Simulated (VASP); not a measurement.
Write the native input for VASP 6.6.1 that does the following.

```yaml
Task: single point
Functional: RPBE
Potentials_or_basis: VASP PAW PBE potentials, release 64 (Fe)
Cutoff: 520 eV
k_mesh: 15 × 15 × 15
Occupations: fermi-dirac, width 0.1 eV
Spin: no spin polarisation
Dipole_correction: no
Further_INCAR_settings: ALGO = Normal; EDIFF = 1e-07; NBANDS = 10
```

The structure of Fe lies in POSCAR:

```
Fe
1.0
    2.3760799586      0.0000000000      0.0000000000
    0.0000000000      2.3760799586      0.0000000000
    0.0000000000      0.0000000000      2.3760799586
Fe
1
Direct
    0.0000000000      0.0000000000      0.0000000000
```

This cell differs from its parent crystal: volume scaled by 1.12.

One way to write it, as run:

INCAR

```
SYSTEM = Fe
PREC = Accurate ; ENCUT = 520
EDIFF = 1E-7 ; ISMEAR = -1
SIGMA = 0.1 ; LREAL = .FALSE.
LASPH = .TRUE. ; NELM = 60
ALGO = Normal ; ISIF = 2
LWAVE = .FALSE. ; LCHARG = .TRUE.
GGA = RP ; LELF = .TRUE.
LVHAR = .TRUE. ; NBANDS = 10
```

KPOINTS

```
regular mesh
0
G
  15 15 15
  0 0 0
```

Potentials or basis: VASP PAW PBE potentials, release 64 (Fe).

Launch:

```console
$ cat potpaw_PBE.64/Fe/POTCAR > POTCAR
$ mpirun -np 1 vasp_std > vasp.out
```

It gave:

The pressure is -16.9 GPa and the band gap on the k mesh is zero (band 4 reaches 6.21 eV, above the bottom of band 5 at 4.02 eV).

Caveat: the PAW data sets were made with another functional, which shifts forces and pressure a little; the run has no spin polarisation.

Run time: 7.9 s on 1 thread of Intel(R) Xeon(R) Platinum 8488C (Sapphire Rapids), on a shared host, peak memory 0.12 GiB.
